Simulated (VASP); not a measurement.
# HfMoC2 (P4/mmm) in VASP: further runs, part 2 of 2

VASP 6.6.1. The steps go on from the part before.

**3. Single point, PBE**

This run uses another cell than the first one, of 11.42 Å³/atom.

INCAR reads:

```
SYSTEM = HfMoC2
PREC = Accurate ; ENCUT = 600
EDIFF = 1E-6 ; ISMEAR = -1
SIGMA = 0.05 ; LREAL = .FALSE.
LASPH = .TRUE. ; NELM = 120
ALGO = Normal ; ISIF = 2
LWAVE = .FALSE. ; LCHARG = .TRUE.
GGA = PE ; LELF = .TRUE.
LVHAR = .TRUE. ; NBANDS = 24
GGA_COMPAT = .FALSE.
```

KPOINTS reads:

```
regular mesh
0
G
  5 5 4
  0 0 0
```

POSCAR reads:

```
HfMoC2
1.0
    3.1914230000      0.0000000000      0.0000000000
    0.0000000000      3.1914230000      0.0000000000
    0.0000000000      0.0000000000      4.4851640000
Hf Mo C
1 1 2
Direct
    0.0000000000      0.0000000000      0.0000000000
    0.5000000000      0.5000000000      0.5000000000
    0.5000000000      0.5000000000      0.0000000000
    0.0000000000      0.0000000000      0.5000000000
```

Potentials or basis: VASP PAW PBE potentials, release 64 (Hf_pv, Mo_sv, C).

The run is started by

```console
$ cat potpaw_PBE.64/Hf_pv/POTCAR potpaw_PBE.64/Mo_sv/POTCAR potpaw_PBE.64/C/POTCAR > POTCAR
$ mpirun -np 1 vasp_std > vasp.out
```

OUTCAR:

```text
SYSTEM = HfMoC2
   PREC = Accurate
   ENCUT = 600
   EDIFF = 1E-6
   ISMEAR = -1
   LREAL = .FALSE.
   LASPH = .TRUE.
   NELM = 120
   ISIF = 2
   GGA = PE

 ion  position               nearest neighbor table
   1  0.000  0.000  0.000-   4 2.24   4 2.24   3 2.26   3 2.26   3 2.26   3 2.26   2 3.18   2 3.18
                             2 3.18   2 3.18   2 3.18   2 3.18   2 3.18   2 3.18
   2  0.500  0.500  0.500-   3 2.24   3 2.24   4 2.26   4 2.26   4 2.26   4 2.26   1 3.18   1 3.18
                             1 3.18   1 3.18   1 3.18   1 3.18   1 3.18   1 3.18
   3  0.500  0.500  0.000-   2 2.24   2 2.24   1 2.26   1 2.26   1 2.26   1 2.26
   4  0.000  0.000  0.500-   1 2.24   1 2.24   2 2.26   2 2.26   2 2.26   2 2.26

  LATTYP: Found a simple tetragonal cell.
 ALAT       =     3.1914230000
 C/A-ratio  =     1.4053806092

  Lattice vectors:

 A1 = (   3.1914230000,   0.0000000000,   0.0000000000)
 A2 = (   0.0000000000,   3.1914230000,   0.0000000000)
 A3 = (   0.0000000000,   0.0000000000,   4.4851640000)

Analysis of symmetry for initial positions (statically):
=====================================================================
 Subroutine PRICEL returns:
 Original cell was already a primitive cell.

 Routine SETGRP: Setting up the symmetry group for a
 simple tetragonal supercell.

 Subroutine GETGRP returns: Found 16 space group operations
 (whereof 16 operations were pure point group operations)
 out of a pool of 16 trial point group operations.

The static configuration has the point symmetry D_4h.

Analysis of symmetry for dynamics (positions and initial velocities):
=====================================================================
 Subroutine PRICEL returns:
 Original cell was already a primitive cell.

 Routine SETGRP: Setting up the symmetry group for a
 simple tetragonal supercell.

 Subroutine GETGRP returns: Found 16 space group operations
 (whereof 16 operations were pure point group operations)
 out of a pool of 16 trial point group operations.

The dynamic configuration has the point symmetry D_4h.

 Subroutine INISYM returns: Found 16 space group operations
[... 115 lines left out ...]
  volume/ion in A,a.u.               =      11.42        77.07
  Fermi-wavevector in a.u.,A,eV,Ry     =   1.453927  2.747523 28.761388  2.113902
  Thomas-Fermi vector in A             =   2.571136
   LORBIT       =      0    0 simple, 1 ext, 2 COOP (PROOUT), +10 PAW based schemes
   GGA     = PE    functional components
   LHFCALC =     F    Hartree Fock is set to
   AEXX    =    0.0000 exact exchange contribution
   IVDW    =     0    specifies the selected vdW correction
   LEPSILON=     F    determine dielectric tensor
   LRPA    =     F    only Hartree local field effects (RPA)
 non-spin polarized calculation
  energy-cutoff  :      600.00
  volume of cell :       45.68
 maximum number of plane-waves:      1538
 NGX is ok and might be reduce to    28

 number of electron      31.9999999 magnetization

 Free energy of the ion-electron system (eV)
  ---------------------------------------------------
  ext. energy  EPLUGINS =         0.00000000
  ---------------------------------------------------
  free energy    TOTEN  =       -40.80228962 eV

  energy without entropy =      -40.79177155  energy(sigma->0) =      -40.79703059

 E-fermi :   9.4690     XC(G=0): -12.9104

 val. band max:        9.1524174937   @ k =   0.4000   0.4000   0.2500
 cond. band min:       9.4707449916   @ k =   0.0000   0.0000   0.0000
 fundamental gap:      0.3183274979
 Fermi energy:         9.4689799961

 k-point     1 :       0.0000    0.0000    0.0000
  band No.  band energies     occupation
      1     -52.6833      2.00000
      2     -26.7084      2.00000
      3     -26.6861      2.00000
      4     -26.6861      2.00000
      5     -20.9503      2.00000
      6     -20.6408      2.00000
[... 475 lines left out ...]
     23      15.8311      0.00000
     24      16.9905      0.00000

------------------------ aborting loop because EDIFF is reached ----------------------------------------

  FORCE on cell =-STRESS in cart. coord.  units (eV):
  Direction    XX          YY          ZZ          XY          YZ          ZX
  --------------------------------------------------------------------------------------
  -------------------------------------------------------------------------------------
  Total       -0.9644014     -0.9644014      0.9262889      0.0000000     -0.0000000      0.0000000
  in kB      -33.8237184    -33.8237184     32.4870268      0.0000000     -0.0000000      0.0000000
  external PRESSURE =     -11.7201367 kB  Pullay stress =       0.0000000 kB

 VOLUME and BASIS-vectors are now :
 -----------------------------------------------------------------------------
  energy-cutoff  :      600.00
  volume of cell :       45.68
      direct lattice vectors                 reciprocal lattice vectors
     3.191423000  0.000000000  0.000000000     0.313339849  0.000000000  0.000000000
     0.000000000  3.191423000  0.000000000     0.000000000  0.313339849  0.000000000
     0.000000000  0.000000000  4.485164000     0.000000000  0.000000000  0.222957288

 POSITION                                       TOTAL-FORCE (eV/Angst)
 -----------------------------------------------------------------------------------
      0.00000      0.00000      0.00000         0.000000      0.000000      0.000000
      1.59571      1.59571      2.24258         0.000000      0.000000      0.000000
      1.59571      1.59571      0.00000         0.000000      0.000000      0.000000
      0.00000      0.00000      2.24258         0.000000      0.000000      0.000000
 -----------------------------------------------------------------------------------
    total drift:                                0.000000      0.000000      0.000000

  FREE ENERGIE OF THE ION-ELECTRON SYSTEM (eV)
  ---------------------------------------------------
  free  energy   TOTEN  =       -40.8022896181 eV

  energy  without entropy=      -40.7917715529  energy(sigma->0) =      -40.79703059
```

It took 23 s on 1 thread of Intel Xeon 8481C, shared host; peak memory 0.19 GiB.

Results:

```yaml
Free_energy: -40.8023 eV
Pressure: -1.2 GPa
Band_gap_on_the_k_mesh: zero (bands 16 and 17 overlap by 2.21 eV)
```

Stress tensor (GPa, compression positive):
```
-3.38  0.00  0.00
 0.00 -3.38  0.00
 0.00  0.00  3.25
```

Caveat: the k points lie up to 0.39 Å⁻¹ apart, too coarse for converged energies and pressures of a metal; spin-orbit coupling is left out, which moves the levels of the heavy elements.

**4. Single point, PBE0**

This run uses another cell than the first one, of 11.42 Å³/atom.

POSCAR is that of step 3.

INCAR.step1 reads:

```
SYSTEM = HfMoC2
ALGO = Normal ; EDIFF = 1E-5
ENCUT = 520 ; GGA = PE
ISIF = 2 ; ISMEAR = -1
LASPH = .TRUE. ; LCHARG = .FALSE.
LREAL = .FALSE. ; LWAVE = .TRUE.
NBANDS = 24 ; NELM = 80
PREC = Accurate ; SIGMA = 0.05
```

INCAR.step2 reads:

```
SYSTEM = HfMoC2
AEXX = 0.25 ; ALGO = Normal
EDIFF = 1E-6 ; ENCUT = 520
GGA = PE ; ISIF = 2
ISMEAR = -1 ; ISTART = 1
LASPH = .TRUE. ; LCHARG = .FALSE.
LHFCALC = .TRUE. ; LREAL = .FALSE.
LWAVE = .FALSE. ; NBANDS = 24
NELM = 80 ; PREC = Accurate
PRECFOCK = Normal ; SIGMA = 0.05
```

KPOINTS reads:

```
k-points
0
G
  5 5 4
  0 0 0
```

Potentials or basis: VASP PAW PBE potentials, release 64 (Hf_pv, Mo_sv, C).

The run is started by

```console
$ cat potpaw_PBE.64/Hf_pv/POTCAR potpaw_PBE.64/Mo_sv/POTCAR potpaw_PBE.64/C/POTCAR > POTCAR
$ cp INCAR.step1 INCAR
$ mpirun -np 1 vasp_std > vasp.out
$ cp INCAR.step2 INCAR
$ mpirun -np 1 vasp_std > vasp.out
```

OUTCAR:

```text
SYSTEM = HfMoC2
   AEXX = 0.25
   EDIFF = 1E-6
   ENCUT = 520
   GGA = PE
   ISIF = 2
   ISMEAR = -1
   ISTART = 1
   LASPH = .TRUE.
   LHFCALC = .TRUE.
   LREAL = .FALSE.
   NELM = 80
   PREC = Accurate
   PRECFOCK = Normal

 ion  position               nearest neighbor table
   1  0.000  0.000  0.000-   4 2.24   4 2.24   3 2.26   3 2.26   3 2.26   3 2.26   2 3.18   2 3.18
                             2 3.18   2 3.18   2 3.18   2 3.18   2 3.18   2 3.18
[... 690 lines left out ...]
  Direction    XX          YY          ZZ          XY          YZ          ZX
  --------------------------------------------------------------------------------------
  -------------------------------------------------------------------------------------
  Total       -3.1996120     -3.1996120     -0.9164444      0.0000000      0.0000000      0.0000000
  in kB     -112.2175618   -112.2175618    -32.1417599      0.0000000      0.0000000      0.0000000
  external PRESSURE =     -85.5256278 kB  Pullay stress =       0.0000000 kB

 VOLUME and BASIS-vectors are now :
 -----------------------------------------------------------------------------
  energy-cutoff  :      520.00
  volume of cell :       45.68
      direct lattice vectors                 reciprocal lattice vectors
     3.191423000  0.000000000  0.000000000     0.313339849  0.000000000  0.000000000
     0.000000000  3.191423000  0.000000000     0.000000000  0.313339849  0.000000000
     0.000000000  0.000000000  4.485164000     0.000000000  0.000000000  0.222957288

 POSITION                                       TOTAL-FORCE (eV/Angst)
 -----------------------------------------------------------------------------------
      0.00000      0.00000      0.00000         0.000000      0.000000      0.000000
      1.59571      1.59571      2.24258         0.000000      0.000000      0.000000
      1.59571      1.59571      0.00000         0.000000      0.000000      0.000000
      0.00000      0.00000      2.24258         0.000000      0.000000      0.000000
 -----------------------------------------------------------------------------------
    total drift:                               -0.000000      0.000000     -0.000000

  FREE ENERGIE OF THE ION-ELECTRON SYSTEM (eV)
  ---------------------------------------------------
  free  energy   TOTEN  =       -50.1886780728 eV

  energy  without entropy=      -50.1840627740  energy(sigma->0) =      -50.18637042
```

Run time: 90 min. Hardware: 1 thread of Oxide Virtual Turin-like, shared host; peak memory 0.16 GiB.

What came out:

| Quantity | Value |
| --- | --- |
| Free energy | -50.1887 eV |
| Pressure | -8.6 GPa |
| Band gap on the k mesh | zero (bands 16 and 17 overlap by 2.94 eV) |

Stress tensor (GPa, compression positive):
```
-11.22   0.00   0.00
  0.00 -11.22   0.00
  0.00   0.00  -3.21
```

Levels at points of the mesh, in eV from the Fermi level:
```tsv
k point	band 13	band 14	band 15	band 16	band 17	band 18	band 19	band 20
(0.00, 0.00, 0.00)	-2.29	-2.22	-2.22	-1.10	-0.76	-0.54	-0.50	-0.50
(0.00, 0.00, 0.50)	-3.32	-3.32	-2.83	-2.83	-1.84	-0.97	2.65	2.65
```

Caveat: the k points lie up to 0.39 Å⁻¹ apart, too coarse for converged energies and pressures of a metal; the PAW data sets were made with another functional, which shifts forces and pressure a little; spin-orbit coupling is left out, which moves the levels of the heavy elements.

**5. The runs side by side**

| level | cell | k mesh | cutoff (eV) | grid for exact exchange (PRECFOCK) | share of exact exchange | gap on the mesh (eV) | pressure (GPa) |
| --- | --- | --- | --- | --- | --- | --- | --- |
| PBEsol | a = 3.191, b = 3.191, c = 4.665 Å, 4 atoms | 8 × 8 × 6 | 600 | - | - | none | -17.6 |
| PBE | a = 3.191, b = 3.191, c = 4.485 Å, 4 atoms | 5 × 5 × 4 | 600 | - | - | none | -1.2 |
| PBE0 | a = 3.191, b = 3.191, c = 4.485 Å, 4 atoms | 5 × 5 × 4 | 520 | Normal | 0.25 | none | -8.6 |

Alike in all rows: task single point; potentials or basis VASP PAW PBE potentials, release 64 (Hf_pv, Mo_sv, C); no spin polarisation; smearing fermi-dirac 0.05 eV.

Caveats: some runs use coarse meshes; spin-orbit coupling is left out, which moves the levels of the heavy elements; the PAW data sets were made with another functional, which shifts forces and pressure a little (at least some runs); the stress differs along the axes, from -29 to -12 GPa (at least some runs).

Absolute energies hang on the potentials; compare differences alone.

The gap in the log of VASP goes by the Fermi energy; the results here count the filled bands.